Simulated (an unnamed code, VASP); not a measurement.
# Two plane-wave programs on Ag3O

```
CELL_PARAMETERS angstrom
5.32443 0.00000 0.00000
-2.66222 4.61109 0.00000
0.00000 0.00000 4.97156
ATOMIC_POSITIONS crystal
Ag 0.31115 0.00000 0.22060
Ag 0.00000 0.31115 0.22060
Ag 0.68885 0.68885 0.22060
Ag 0.00000 0.68885 0.77940
Ag 0.68885 0.00000 0.77940
Ag 0.31115 0.31115 0.77940
O 0.33333 0.66667 0.50000
O 0.66667 0.33333 0.50000
```

Alike in both runs: functional r2SCAN; k mesh 7 × 7 × 6; occupations fermi-dirac, width 0.1 eV; no spin polarisation.

The unnamed code relaxed the structure, and its values are those at the end. VASP's run is a single point on that final structure, the one shown.

```csv
,VASP,unnamed code
version,VASP 6.6.1,unnamed code
potentials or method,"VASP PAW PBE potentials, release 64 (Ag, O)",PAW plane waves
plane-wave cutoff (eV),520,500
valence electrons in the cell,78,126
```

|  | VASP | unnamed code | unnamed code less VASP |
| --- | --- | --- | --- |
| gap on the k mesh at the Fermi level (eV) | none | none | - |
| pressure (GPa) | 0.1 | 0.0 | -0.15 |
| rms of the force components (eV/Å) | 0.004 | 0.000 | -0.0032 |

VASP's potentials were made for PBE, not for r2SCAN. A gap of «none» marks a metal or a gap that the smearing closes. The functional is the same, so the differences come from potentials, cutoffs and numerics. VASP's potentials hold 78 valence electrons a cell and the unnamed code's 126, so a difference there can come from the potentials and not from the codes.

Cost of the runs:

- unnamed code: 112 s of wall time on 2 threads of an Intel Xeon Platinum 8259CL (Skylake/Cascade Lake), started by `dft run input.yaml --threads 2 --pin off --max-ram 5632MiB --backend cpu --events-out ev --progress --plain --runs-dir out`.

Each run was timed once on a shared host, so it is rough. The unnamed code's time covers its whole relaxation, of 4 steps. The unnamed code was a development build. These times show the scale of the cost.
